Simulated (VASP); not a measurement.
TaH: single point with PBE

Crystal: TaH.

```
Ta H
1.0
     4.57727    0.00000    0.00000
    -2.28863    3.96403    0.00000
     0.00000    0.00000    7.75111
Ta H
4 4
Direct
  0.33333 0.66667 0.32618
  0.33333 0.66667 0.67382
  0.66667 0.33333 0.67382
  0.66667 0.33333 0.32618
  0.33333 0.66667 0.94202
  0.33333 0.66667 0.05798
  0.66667 0.33333 0.05798
  0.66667 0.33333 0.94202
```

The cell was generated, and may not be a known phase.

```json
{
  "Program": "VASP 6.6.1",
  "Task": "single point",
  "Functional": "PBE",
  "Potentials or basis": "VASP PAW PBE potentials, release 64 (Ta_pv, H)",
  "Cutoff": "500 eV",
  "k mesh": "5 × 5 × 2",
  "Occupations": "gaussian, width 0.2 eV",
  "Spin": "no spin polarisation"
}
```

```
Pressure               : 0.3 GPa
Largest force          : 0.039 eV/Å
Band gap on the k mesh : zero (bands 24 and 25 overlap by 1.04 eV)
```

Forces on the atoms (eV/Å):
```
Ta   0.000  0.000  0.008
Ta   0.000  0.000 -0.008
Ta   0.000  0.000 -0.008
Ta   0.000  0.000  0.008
H    0.000  0.000  0.039
H    0.000  0.000 -0.039
H    0.000  0.000 -0.039
H    0.000  0.000  0.039
```

Stress tensor (GPa, compression positive):
```
0.50 0.00 0.00
0.00 0.50 0.00
0.00 0.00 0.05
```

Levels at points of the mesh, in eV from the Fermi level:
```
           k point  band 19  band 20  band 21  band 22  band 23  band 24  band 25  band 26  band 27  band 28
(0.00, 0.00, 0.00)    -1.14    -0.63     0.05     0.05     0.72     0.72     0.73     0.73     1.01     1.01
(0.00, 0.00, 0.50)    -1.55    -0.61     0.06     0.06     0.51     0.51     0.65     0.80     0.80     0.95
```

Run time: 120 s on 1 thread of Intel Xeon 8481C, with other jobs on the host, peak memory 0.26 GiB.

Caveat: the k points lie up to 0.41 Å⁻¹ apart, too coarse for converged energies and pressures of a metal; spin-orbit coupling is left out, which moves the levels of the heavy elements.
